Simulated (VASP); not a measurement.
GaSb:

```
Ga Sb
1.0
     0.00000    3.06860    3.06860
     3.06860    0.00000    3.06860
     3.06860    3.06860    0.00000
Ga Sb
1 1
Direct
  0.00000 0.00000 0.00000
  0.25000 0.25000 0.25000
```

| Item | Value |
| --- | --- |
| Program | VASP 6.6.1 |
| Task | relaxation of cell and atoms |
| Functional | RPBE |
| Potentials or basis | VASP PAW PBE potentials, release 64 (Ga_d, Sb) |
| Cutoff | 500 eV |
| k mesh | 8 × 8 × 8 |
| Occupations | gaussian, width 0.01 eV |
| Spin | no spin polarisation |

At the start: pressure 3.4 GPa; volume 28.89 Å³/atom.

**Question.** Where does the relaxation end?

**Answer.** Over 3 steps the energy falls by 21.5 meV/atom and the volume is 31.05 Å³/atom (+7.4 %); space group F-43m (No. 216, to 0.1 Å) before and after.

The path:
```
step  energy change (eV)  largest force (eV/Å)  pressure (GPa)  volume (Å³)
   1              0.0000                0.0000            3.39        57.79
   2             -0.0412                0.0000           -0.60        63.05
   3             -0.0431                0.0000            0.00        62.09
```

Final structure:
```
Ga Sb
1.0
     0.00000    3.14294    3.14294
     3.14294    0.00000    3.14294
     3.14294    3.14294    0.00000
Ga Sb
1 1
Direct
  0.00000 0.00000 0.00000
  0.25000 0.25000 0.25000
```

Caveat: the PAW data sets were made with another functional, which shifts forces and pressure a little.

Cost: the RPBE cell relaxation behind this (2 atoms in its input) took 40 s of wall time on one MPI rank of Intel Xeon 8481C. Launch command: `mpirun -np 1 vasp_std > vasp.out`. The host was shared with other jobs.
